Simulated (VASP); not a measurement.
## BAs: single point with PBE

The system is BAs.

```xyz
6
Lattice="5.5336 0.0000 0.0000 -2.7668 4.7923 0.0000 0.0000 0.0000 3.1274" Properties=species:S:1:pos:R:3 pbc="T T T"
B     1.7501    0.0000    1.0425
B    -0.8751    1.5157    2.0849
B     1.8918    3.2766    0.0000
As    3.7663    0.0000    1.0425
As   -1.8832    3.2617    2.0849
As    0.8837    1.5306    0.0000
```

```json
{
  "Program": "VASP 6.6.1",
  "Task": "single point",
  "Functional": "PBE",
  "Potentials or basis": "VASP PAW PBE potentials, release 64 (B, As)",
  "Cutoff": "520 eV",
  "k mesh": "12 × 12 × 12",
  "Occupations": "gaussian, width 0.1 eV",
  "Spin": "no spin polarisation",
  "Dipole correction": "no",
  "Further INCAR settings": "ALGO = Normal; EDIFF = 1e-06; NBANDS = 21"
}
```

* Pressure: 0.5 GPa
* Largest force: 0.012 eV/Å
* Band gap on the k mesh: zero (band 12 reaches 7.82 eV, above the bottom of band 13 at 4.30 eV)

Forces in eV/Å, atoms in the order of the input:
```
B   -0.012  0.000  0.000
B    0.006 -0.011  0.000
B    0.006  0.011  0.000
As   0.010  0.000  0.000
As  -0.005  0.009  0.000
As  -0.005 -0.009  0.000
```

Stress tensor (GPa, compression positive):
```
0.67 0.00 0.00
0.00 0.67 0.00
0.00 0.00 0.31
```

Levels at points of the mesh, in eV from the Fermi level:
```csv
k point,band 8,band 9,band 10,band 11,band 12,band 13,band 14,band 15,band 16,band 17
"(0.00, 0.00, 0.00)",-2.21,-2.21,0.14,0.14,1.52,2.43,2.60,2.60,2.82,4.96
"(0.50, 0.00, 0.00)",-4.15,-3.94,0.04,0.36,0.45,0.99,1.76,2.19,3.20,4.15
"(0.00, 0.00, 0.50)",-5.98,-5.50,-4.64,-2.84,-2.84,-1.61,-1.61,3.98,4.46,4.99
"(0.50, 0.00, 0.50)",-5.96,-3.53,-3.48,-2.54,-1.71,0.42,0.63,1.11,2.01,2.54
```

Run time: 97 s on 1 thread of Intel(R) Xeon(R) 6975P-C (Granite Rapids) (shared host), peak memory 0.4 GiB.
